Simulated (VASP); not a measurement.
# SiS2 (P-3m1) in VASP: further runs, part 2 of 2

VASP 6.6.1. The steps go on from the part before.

### Step 4. Single point, PBE

INCAR reads:

```
SYSTEM = SiS2
PREC = Accurate
ENCUT = 500
EDIFF = 1E-6
ISMEAR = 0
SIGMA = 0.01
LREAL = .FALSE.
LASPH = .TRUE.
NELM = 120
ALGO = Normal
ISIF = 2
LWAVE = .FALSE.
LCHARG = .FALSE.
GGA = PE
NBANDS = 15
GGA_COMPAT = .FALSE.
```

KPOINTS reads:

```
regular mesh
0
G
  6 6 4
  0 0 0
```

POSCAR reads:

```
SiS2
1.0
    3.2811377203      0.0000000000      0.0000000000
   -1.6405688601      2.8415486191      0.0000000000
    0.0000000000      0.0000000000      5.8925371536
Si S
1 2
Direct
    0.0000000000      0.0000000000      0.0000000000
    0.3333333333      0.6666666667      0.2228893834
    0.6666666667      0.3333333333      0.7771106166
```

Potentials or basis: VASP PAW PBE potentials, release 64 (Si, S).

Launch:

```console
> cat potpaw_PBE.64/Si/POTCAR potpaw_PBE.64/S/POTCAR > POTCAR
> mpirun -np 1 vasp_std > vasp.out
```

OUTCAR:

```text
SYSTEM = SiS2
   PREC = Accurate
   ENCUT = 500
   EDIFF = 1E-6
   ISMEAR = 0
   LREAL = .FALSE.
   LASPH = .TRUE.
   NELM = 120
   ISIF = 2
   GGA = PE

 ion  position               nearest neighbor table
   1  0.000  0.000  0.000-   2 2.31   3 2.31   2 2.31   3 2.31   3 2.31   2 2.31
   2  0.333  0.667  0.223-   1 2.31   1 2.31   1 2.31
   3  0.667  0.333  0.777-   1 2.31   1 2.31   1 2.31

  LATTYP: Found a hexagonal cell.
 ALAT       =     3.2811377203
 C/A-ratio  =     1.7958822993

  Lattice vectors:

 A1 = (   3.2811377203,   0.0000000000,   0.0000000000)
 A2 = (  -1.6405688601,   2.8415486191,   0.0000000000)
 A3 = (   0.0000000000,   0.0000000000,   5.8925371536)

Analysis of symmetry for initial positions (statically):
=====================================================================
 Subroutine PRICEL returns:
 Original cell was already a primitive cell.

 Routine SETGRP: Setting up the symmetry group for a
 hexagonal supercell.

 Subroutine GETGRP returns: Found 12 space group operations
 (whereof 12 operations were pure point group operations)
 out of a pool of 24 trial point group operations.

The static configuration has the point symmetry D_3d.

Analysis of symmetry for dynamics (positions and initial velocities):
=====================================================================
 Subroutine PRICEL returns:
 Original cell was already a primitive cell.

 Routine SETGRP: Setting up the symmetry group for a
 hexagonal supercell.

 Subroutine GETGRP returns: Found 12 space group operations
 (whereof 12 operations were pure point group operations)
 out of a pool of 24 trial point group operations.

The dynamic configuration has the point symmetry D_3d.

 Subroutine INISYM returns: Found 12 space group operations
 (whereof 12 operations are pure point group operations),
 and found     1 'primitive' translations

----------------------------------------------------------------------------------------

                                     Primitive cell

[... 122 lines left out ...]
 non-spin polarized calculation
 Gauss-broadening in eV      SIGMA  =   0.01
  energy-cutoff  :      500.00
  volume of cell :       54.94
 maximum number of plane-waves:      1422
   NGX = 11   NGY = 11   NGZ = 21

 number of electron      15.9999996 magnetization

 Free energy of the ion-electron system (eV)
  ---------------------------------------------------
  ext. energy  EPLUGINS =         0.00000000
  ---------------------------------------------------
  free energy    TOTEN  =       -15.27428127 eV

  energy without entropy =      -15.27428127  energy(sigma->0) =      -15.27428127

 E-fermi :   5.0806     XC(G=0):  -9.7447

 val. band max:        4.9741566549   @ k =   0.1667   0.0000   0.0000
 cond. band min:       6.3660340677   @ k =   0.5000   0.0000   0.2500
 fundamental gap:      1.3918774128
 Fermi energy:         5.0806495800

 k-point     1 :       0.0000    0.0000    0.0000
  band No.  band energies     occupation
      1     -10.4322      2.00000
      2      -7.6199      2.00000
      3      -1.0448      2.00000
      4       4.4670      2.00000
      5       4.4670      2.00000
      6       4.5753      2.00000
      7       4.5753      2.00000
      8       4.8185      2.00000
      9       8.8118      0.00000
     10       9.5365      0.00000
     11      10.2747      0.00000
     12      10.2747      0.00000
     13      12.2753      0.00000
     14      13.4277      0.00000
[... 401 lines left out ...]
      2      -6.8762      2.00000
      3      -3.1884      2.00000
      4      -0.0823      2.00000
      5      -0.0823      2.00000
      6       0.4617      2.00000
      7       4.2166      2.00000
      8       4.2166      2.00000
      9       8.6403      0.00000
     10      10.8824      0.00000
     11      10.8824      0.00000
     12      12.2338      0.00000
     13      14.4508      0.00000
     14      14.6819      0.00000
     15      14.6819      0.00000

------------------------ aborting loop because EDIFF is reached ----------------------------------------

  FORCE on cell =-STRESS in cart. coord.  units (eV):
  Direction    XX          YY          ZZ          XY          YZ          ZX
  --------------------------------------------------------------------------------------
  -------------------------------------------------------------------------------------
  Total        0.7232432      0.7232432      0.9329496      0.0000000      0.0000000      0.0000000
  in kB       21.0917705     21.0917705     27.2073915      0.0000000      0.0000000      0.0000000
  external PRESSURE =      23.1303108 kB  Pullay stress =       0.0000000 kB

 VOLUME and BASIS-vectors are now :
 -----------------------------------------------------------------------------
  energy-cutoff  :      500.00
  volume of cell :       54.94
      direct lattice vectors                 reciprocal lattice vectors
     3.281137720  0.000000000  0.000000000     0.304772334  0.175960389  0.000000000
    -1.640568860  2.841548619  0.000000000     0.000000000  0.351920778  0.000000000
     0.000000000  0.000000000  5.892537154     0.000000000  0.000000000  0.169706185

 POSITION                                       TOTAL-FORCE (eV/Angst)
 -----------------------------------------------------------------------------------
      0.00000      0.00000      0.00000         0.000000      0.000000      0.000000
     -0.00000      1.89437      1.31338        -0.000000     -0.000000      0.102369
      1.64057      0.94718      4.57915        -0.000000      0.000000     -0.102369
 -----------------------------------------------------------------------------------
    total drift:                                0.000000     -0.000000      0.000000

  FREE ENERGIE OF THE ION-ELECTRON SYSTEM (eV)
  ---------------------------------------------------
  free  energy   TOTEN  =       -15.2742812693 eV

  energy  without entropy=      -15.2742812693  energy(sigma->0) =      -15.27428127
```

OSZICAR:

```text
N       E                     dE             d eps       ncg     rms          rms(c)
DAV:   1     0.601131583514E+02    0.60113E+02   -0.66498E+03   720   0.872E+02
DAV:   2    -0.114875263615E+02   -0.71601E+02   -0.64444E+02   974   0.158E+02
DAV:   3    -0.154987820980E+02   -0.40113E+01   -0.39789E+01   965   0.405E+01
DAV:   4    -0.155507131317E+02   -0.51931E-01   -0.51910E-01   923   0.540E+00
DAV:   5    -0.155518502179E+02   -0.11371E-02   -0.11370E-02   972   0.797E-01    0.120E+01
DAV:   6    -0.153096316408E+02    0.24222E+00   -0.30300E-01   846   0.301E+00    0.715E+00
DAV:   7    -0.152783951814E+02    0.31236E-01   -0.24357E-01   895   0.278E+00    0.153E+00
DAV:   8    -0.152743077950E+02    0.40874E-02   -0.25535E-02   881   0.102E+00    0.427E-01
DAV:   9    -0.152742571531E+02    0.50642E-04   -0.20262E-03   993   0.287E-01    0.153E-01
DAV:  10    -0.152742648723E+02   -0.77192E-05   -0.20893E-04   895   0.929E-02    0.669E-02
DAV:  11    -0.152742814657E+02   -0.16593E-04   -0.22658E-05   958   0.337E-02    0.410E-02
DAV:  12    -0.152742812693E+02    0.19635E-06   -0.11813E-06   792   0.760E-03
   1 F= -.15274281E+02 E0= -.15274281E+02  d E =-.131520E-52
```

stdout:

```text
POSCAR found type information on POSCAR SiS
 POSCAR found :  2 types and       3 ions
 scaLAPACK will be used
 LDA part: xc-table for (Slater+PW92), standard interpolation
 POSCAR, INCAR and KPOINTS ok, starting setup
 FFT: planning ... GRIDC
 FFT: planning ... GRID_SOFT
 FFT: planning ... GRID
 WAVECAR not read
 entering main loop
```

It took 12 s on 1 thread of Intel Xeon Platinum 8259CL at 2.50GHz (Skylake/Cascade Lake), shared host; peak memory 0.16 GiB.

What came out:

```
Free energy            : -15.2743 eV
Pressure               : 2.3 GPa
Largest force          : 0.102 eV/Å
Band gap on the k mesh : 1.39 eV, indirect (least direct gap 1.96 eV)
```

Forces on the atoms (eV/Å):
```
Si   0.000  0.000  0.000
S    0.000  0.000  0.102
S    0.000  0.000 -0.102
```

Caveat: this functional lacks dispersion, which binds the layers, so the pressure and a relaxed spacing across them are unreliable. A k mesh can miss the band edges.

### Step 5. Overview

```tsv
level	potentials or basis	k mesh	gap on the mesh (eV)	pressure (GPa)	largest force (eV/Å)
PBE	VASP PAW PBE potentials, release 64 (Si, S)	6 × 6 × 2	1.40	2.3	0.11
LDA	VASP PAW LDA potentials, release 64 (Si, S)	6 × 6 × 2	1.26	-2.3	0.09
PBE	VASP PAW PBE potentials, release 64 (Si, S)	6 × 6 × 4	1.39	2.3	0.10
```

Alike in all rows: task single point; no spin polarisation; cell as given; cutoff (eV) 500; smearing gaussian 0.01 eV.

Caveats: some runs use coarse meshes; this functional lacks dispersion, which binds the layers, so the pressure and a relaxed spacing across them are unreliable (some runs).

Total energies depend on the potentials used, so only differences within one code and one set of settings carry meaning.
